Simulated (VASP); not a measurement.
A run of VASP 6.6.1 is set up as follows.

File INCAR:

```
SYSTEM = WSe2
  PREC = Accurate
  ENCUT = 500
  EDIFF = 1E-6
  ISMEAR = 0
  SIGMA = 0.05
  LREAL = .False.
  LASPH = .True.
  NELM = 120
  ALGO = Normal
  ISIF = 2
  LWAVE = .False.
  LCHARG = .False.
  GGA = PS
  NBANDS = 20
  GGA_COMPAT = .False.
```

The input KPOINTS:

```
Automatic mesh
0
Gamma
  12 12 2
  0 0 0
```

Contents of POSCAR:

```
WSe2
1.0
    3.3942735824      0.0033166064     -0.0348054011
   -1.6942645258      2.8901843052      0.0103402381
   -0.1747450974     -0.0409433976     16.6019998404
W Se
1 2
Direct
   -0.0530692414     -0.0070014557      0.0085673003
    0.3823192675      0.6668702559      0.0978858749
    0.3374166406      0.6734645332      0.8935468248
```

Potentials or basis: VASP PAW PBE potentials, release 64 (W_sv, Se).

Run with:

```sh
$ cat potpaw_PBE.64/W_sv/POTCAR potpaw_PBE.64/Se/POTCAR > POTCAR
$ mpirun -np 1 vasp_std > vasp.out
```

Question: Predict the largest force.

Answer: 7.622 eV/Å.

Question: Predict the band gap on the k mesh.

Answer: 0.84 eV (least direct gap 1.07 eV).

Forces on the atoms (eV/Å):
```
W    4.463  0.865 -6.118
Se  -3.562 -0.775  3.619
Se  -0.901 -0.090  2.499
```

Caveat: the cell differs from its parent crystal (atoms moved at random and the cell strained at random); there is no dipole correction, which matters where the two faces differ; the PAW data sets were made with another functional, which shifts forces and pressure a little; spin-orbit coupling is left out, which moves the levels of the heavy elements.

Timing: the PBEsol single point behind this (3 atoms in its input) took 7.3 min (wall time) on one MPI rank of virtual AMD Turin. The host was shared with other jobs.
